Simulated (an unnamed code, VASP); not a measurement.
TaSi2: VASP beside the unnamed code

```xyz
9
Lattice="4.7613 0.0000 0.0000 -2.3807 4.1234 0.0000 0.0000 0.0000 6.5579" Properties=species:S:1:pos:R:3 pbc="T T T"
Ta   -1.1903    2.0617    1.0930
Ta    1.1903    2.0617    5.4649
Ta    2.3807    0.0000    3.2789
Si    2.3807    2.8101    3.2789
Si   -1.2433    3.4668    5.4649
Si    1.2433    3.4668    1.0930
Si    0.0000    1.3133    3.2789
Si    3.6240    0.6566    5.4649
Si    1.1373    0.6566    1.0930
```

Alike in both runs: functional PBEsol; k mesh 9 × 9 × 6; occupations gaussian, width 0.1 eV; no spin polarisation.

The unnamed code relaxed the structure, and its values are those at the end. VASP's run is a single point on that final structure, the one shown.

```csv
,VASP,unnamed code
version,VASP 6.6.1,unnamed code
potentials or method,"VASP PAW PBE potentials, release 64 (Ta_pv, Si)","scalar-relativistic, plane waves, PAW"
plane-wave cutoff (eV),520,420
valence electrons in the cell,57,63
```

The unnamed code gave:

```
gap on the k mesh at the Fermi level (eV) : none
pressure (GPa)                            : 0.0
```

Problem. Estimate VASP's values.

Solution. gap on the k mesh at the Fermi level (eV): none; pressure (GPa): 0.2.

VASP's potentials were made for PBE, not for PBEsol, and the unnamed code warns of the same on its side. A gap of «none» marks a metal or a gap that the smearing closes. VASP's potentials hold 57 valence electrons a cell and the unnamed code's 63, so a difference there can come from the potentials and not from the codes.

Spin-orbit coupling is off throughout.

Time and hardware:

|  | VASP | unnamed code |
| --- | --- | --- |
| wall time | not given | 7.2 s |
| run on | 1 core | 8 threads |
| processor | Intel Xeon 6975P-C (Granite Rapids) | Intel Xeon 6975P-C (Granite Rapids) |
| launch command | `mpirun -np 1 vasp_std > vasp.out` | `dft run input.yaml --threads 8 --pin off --max-ram 24576MiB --backend cpu --events-out ev --progress --plain --runs-dir out` |

Each time is that of a single run on a host shared with other jobs, which can slow it. The unnamed code's time covers its whole relaxation, of 5 steps. The unnamed code was a development build. These times show the scale of the cost.
